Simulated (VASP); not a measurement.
# Ba (Cmmm) in VASP: a series of runs, part 3 of 3

VASP 6.6.1. The steps go on from the part before.

## Step 5: Single point, r2SCAN (strain -0.030 along x and y, -0.030 along z)

Contents of POSCAR:

```
Ba
1.0
    1.8963500000     -3.5405000000      0.0000000000
    1.8963500000      3.5405000000      0.0000000000
    0.0000000000      0.0000000000      5.5290000000
Ba
1
Direct
    0.0000000000      0.0000000000      0.0000000000
```

Contents of INCAR.step1:

```
  PREC = Accurate
  ENCUT = 520
  ISMEAR = 0
  SIGMA = 0.15
  LREAL = False
  LASPH = True
  NELM = 100
  NBANDS = 11
  GGA = PE
  ALGO = Normal
  EDIFF = 1E-4
  LWAVE = True
  LCHARG = False
```

Contents of INCAR.step2:

```
  PREC = Accurate
  ENCUT = 520
  EDIFF = 1E-7
  ISMEAR = 0
  SIGMA = 0.15
  LREAL = False
  LASPH = True
  NELM = 100
  ALGO = Normal
  ISIF = 2
  LWAVE = False
  LCHARG = True
  METAGGA = R2SCAN
  LMIXTAU = True
  LELF = True
  LVHAR = True
  NBANDS = 11
  ISTART = 1
```

Contents of KPOINTS:

```
Automatic mesh
0
Gamma
  14 14 8
```

Launch:

```console
> cat potpaw_PBE.64/Ba_sv/POTCAR > POTCAR
> cp INCAR.step1 INCAR
> mpirun -np 1 vasp_std > vasp.out
> cp INCAR.step2 INCAR
> mpirun -np 1 vasp_std > vasp.out
```

Run time: 11 min. Hardware: 1 thread of Intel Xeon 6975P-C (Granite Rapids), shared host; peak memory 0.38 GiB.

The run converged. Its results:

```yaml
Free_energy: -25.7670 eV
Pressure: 1.0 GPa
Band_gap_on_the_k_mesh: zero (bands 5 and 6 overlap by 1.31 eV)
```

Stress tensor (GPa, compression positive):
```
 3.74  0.00  0.00
 0.00  2.28  0.00
 0.00  0.00 -2.88
```

Levels at points of the mesh, in eV from the Fermi level:
| k point | band 3 | band 4 | band 5 | band 6 | band 7 | band 8 |
| --- | --- | --- | --- | --- | --- | --- |
| (0.00, 0.00, 0.00) | -14.38 | -14.29 | -2.46 | -0.05 | 1.75 | 2.79 |
| (0.50, 0.00, 0.00) | -14.73 | -14.62 | -0.88 | 0.77 | 1.82 | 2.06 |
| (0.50, 0.50, 0.00) | -14.78 | -14.47 | -0.72 | 0.75 | 1.46 | 1.62 |
| (0.00, 0.00, 0.50) | -14.38 | -14.29 | -1.69 | -0.26 | 1.78 | 2.64 |
| (0.50, 0.00, 0.50) | -14.75 | -14.62 | -0.72 | -0.23 | 3.38 | 3.45 |
| (0.50, 0.50, 0.50) | -14.80 | -14.47 | -0.55 | -0.34 | 3.06 | 3.25 |

Caveat: the cell differs from its parent crystal (strain -0.030 along x and y, -0.030 along z); the stress differs along the axes, from -3 to 4 GPa; the PAW data sets were made with another functional, which shifts forces and pressure a little; spin-orbit coupling is left out, which moves the levels of the heavy elements.

## Step 6: Single point, r2SCAN (strain -0.030 along x and y, -0.015 along z)

Edit POSCAR of step 5 so:

```diff
@@ -4,3 +4,3 @@
     1.8963500000      3.5405000000      0.0000000000
-    0.0000000000      0.0000000000      5.5290000000
+    0.0000000000      0.0000000000      5.6145000000
 Ba
```

Contents of INCAR.step1:

```
  ALGO = Normal
  EDIFF = 1E-4
  ENCUT = 520
  GGA = PE
  ISMEAR = 0
  LASPH = T
  LCHARG = F
  LREAL = F
  LWAVE = T
  NBANDS = 11
  NELM = 100
  PREC = Accurate
  SIGMA = 0.15
```

Contents of INCAR.step2:

```
  ALGO = Normal
  EDIFF = 1E-7
  ENCUT = 520
  ISIF = 2
  ISMEAR = 0
  ISTART = 1
  LASPH = T
  LCHARG = F
  LMIXTAU = T
  LREAL = F
  LWAVE = F
  METAGGA = R2SCAN
  NBANDS = 11
  NELM = 100
  PREC = Accurate
  SIGMA = 0.15
```

Contents of KPOINTS:

```
k-points
0
Gamma
  14 14 8
```

Potentials or basis: VASP PAW PBE potentials, release 64 (Ba_sv).

Launch:

```console
> cat potpaw_PBE.64/Ba_sv/POTCAR > POTCAR
> cp INCAR.step1 INCAR
> mpirun -np 1 vasp_std > vasp.out
> cp INCAR.step2 INCAR
> mpirun -np 1 vasp_std > vasp.out
```

Run time: 13 min. Hardware: 1 thread of Intel Xeon 6975P-C (Granite Rapids), shared host; peak memory 0.38 GiB.

The run converged. Its results:

- Free energy: -25.7468 eV
- Pressure: 1.1 GPa
- Band gap on the k mesh: zero (bands 5 and 6 overlap by 1.29 eV)

Stress tensor (GPa, compression positive):
```
 3.73  0.00  0.00
 0.00  2.28  0.00
 0.00  0.00 -2.77
```

Levels at points of the mesh, in eV from the Fermi level:
| k point | band 1 | band 2 | band 3 | band 4 | band 5 | band 6 | band 7 | band 8 | band 9 | band 10 |
| --- | --- | --- | --- | --- | --- | --- | --- | --- | --- | --- |
| (0.00, 0.00, 0.00) | -30.13 | -14.94 | -14.38 | -14.29 | -2.45 | -0.07 | 1.74 | 2.79 | 3.61 | 4.68 |
| (0.50, 0.00, 0.00) | -29.97 | -15.51 | -14.75 | -14.63 | -0.89 | 0.72 | 1.84 | 2.07 | 3.80 | 6.28 |
| (0.50, 0.50, 0.00) | -30.02 | -15.37 | -14.80 | -14.47 | -0.73 | 0.70 | 1.48 | 1.63 | 4.31 | 6.28 |
| (0.00, 0.00, 0.50) | -30.13 | -14.97 | -14.38 | -14.29 | -1.72 | -0.27 | 1.77 | 2.51 | 2.82 | 4.48 |
| (0.50, 0.00, 0.50) | -29.97 | -15.50 | -14.77 | -14.63 | -0.75 | -0.21 | 3.37 | 3.46 | 3.75 | 3.92 |
| (0.50, 0.50, 0.50) | -30.02 | -15.36 | -14.82 | -14.47 | -0.57 | -0.31 | 3.05 | 3.19 | 3.68 | 4.03 |

Caveat: the cell differs from its parent crystal (strain -0.030 along x and y, -0.015 along z); the stress differs along the axes, from -3 to 4 GPa; the PAW data sets were made with another functional, which shifts forces and pressure a little; spin-orbit coupling is left out, which moves the levels of the heavy elements.

## Step 7: Single point, r2SCAN (strain -0.030 along x and y, +0.000 along z)

Edit POSCAR of step 6 so:

```diff
@@ -4,3 +4,3 @@
     1.8963500000      3.5405000000      0.0000000000
-    0.0000000000      0.0000000000      5.6145000000
+    0.0000000000      0.0000000000      5.7000000000
 Ba
```

Contents of INCAR.step1:

```
SYSTEM = Ba
  ALGO = Normal
  EDIFF = 1E-4
  ENCUT = 520
  GGA = PE
  ISMEAR = 0
  LASPH = .True.
  LCHARG = .False.
  LREAL = .False.
  LWAVE = .True.
  NBANDS = 11
  NELM = 80
  PREC = Accurate
  SIGMA = 0.15
```

Contents of INCAR.step2:

```
SYSTEM = Ba
  ALGO = Normal
  EDIFF = 1E-6
  ENCUT = 520
  ISIF = 2
  ISMEAR = 0
  ISTART = 1
  LASPH = .True.
  LCHARG = .False.
  LMIXTAU = .True.
  LREAL = .False.
  LWAVE = .False.
  METAGGA = R2SCAN
  NBANDS = 11
  NELM = 80
  PREC = Accurate
  SIGMA = 0.15
```

Contents of KPOINTS:

```
k-points
0
Gamma
  14 14 8
  0 0 0
```

Launch:

```console
> cat potpaw_PBE.64/Ba_sv/POTCAR > POTCAR
> cp INCAR.step1 INCAR
> mpirun -np 1 vasp_std > vasp.out
> cp INCAR.step2 INCAR
> mpirun -np 1 vasp_std > vasp.out
```

Wall time 8.8 min (1 thread of Intel Xeon 6975P-C (Granite Rapids), shared host); peak memory 0.37 GiB.

Results (log left out):

```
Free energy            : -25.7273 eV
Pressure               : 1.1 GPa
Band gap on the k mesh : zero (bands 5 and 6 overlap by 1.27 eV)
```

Stress tensor (GPa, compression positive):
```
 3.72  0.00  0.00
 0.00  2.29  0.00
 0.00  0.00 -2.64
```

Levels at points of the mesh, in eV from the Fermi level:
| k point | band 1 | band 2 | band 3 | band 4 | band 5 | band 6 | band 7 | band 8 | band 9 | band 10 |
| --- | --- | --- | --- | --- | --- | --- | --- | --- | --- | --- |
| (0.00, 0.00, 0.00) | -30.14 | -14.96 | -14.39 | -14.30 | -2.44 | -0.09 | 1.73 | 2.78 | 3.47 | 4.66 |
| (0.50, 0.00, 0.00) | -29.98 | -15.52 | -14.77 | -14.63 | -0.89 | 0.67 | 1.86 | 2.08 | 3.77 | 6.27 |
| (0.50, 0.50, 0.00) | -30.03 | -15.38 | -14.81 | -14.48 | -0.73 | 0.65 | 1.50 | 1.64 | 4.28 | 6.20 |
| (0.00, 0.00, 0.50) | -30.14 | -14.99 | -14.39 | -14.30 | -1.75 | -0.29 | 1.75 | 2.39 | 2.81 | 4.48 |
| (0.50, 0.00, 0.50) | -29.98 | -15.51 | -14.78 | -14.63 | -0.76 | -0.18 | 3.37 | 3.46 | 3.69 | 3.83 |
| (0.50, 0.50, 0.50) | -30.03 | -15.37 | -14.83 | -14.48 | -0.59 | -0.29 | 3.04 | 3.14 | 3.59 | 4.04 |

Caveat: the cell differs from its parent crystal (strain -0.030 along x and y, +0.000 along z); the stress differs along the axes, from -3 to 4 GPa; the PAW data sets were made with another functional, which shifts forces and pressure a little; spin-orbit coupling is left out, which moves the levels of the heavy elements.

## Step 8: Summary

```csv
cell,gap on the mesh (eV),pressure (GPa)
"a = 4.078, b = 4.078, c = 5.871 Å, angles 90.0, 90.0, 123.7°, 1 atom",none,0.9
"a = 4.265, b = 4.265, c = 5.529 Å, angles 90.0, 90.0, 123.7°, 1 atom",none,0.2
"a = 4.141, b = 4.141, c = 5.871 Å, angles 90.0, 90.0, 123.7°, 1 atom",none,0.7
"a = 4.016, b = 4.016, c = 5.529 Å, angles 90.0, 90.0, 123.7°, 1 atom",none,1.0
"a = 4.016, b = 4.016, c = 5.614 Å, angles 90.0, 90.0, 123.7°, 1 atom",none,1.1
"a = 4.016, b = 4.016, c = 5.700 Å, angles 90.0, 90.0, 123.7°, 1 atom",none,1.1
```

Alike in all rows: task single point; level r2SCAN; potentials or basis VASP PAW PBE potentials, release 64 (Ba_sv); no spin polarisation; k mesh 14 × 14 × 8; cutoff (eV) 520; smearing gaussian 0.15 eV.

Caveats: the PAW data sets were made with another functional, which shifts forces and pressure a little; spin-orbit coupling is left out, which moves the levels of the heavy elements; the stress differs along the axes, from -3 to 4 GPa (at least some runs); the stress differs along the axes, from -2 to 3 GPa (at least some runs).

Total energies depend on the potentials used, so only differences within one code and one set of settings carry meaning.
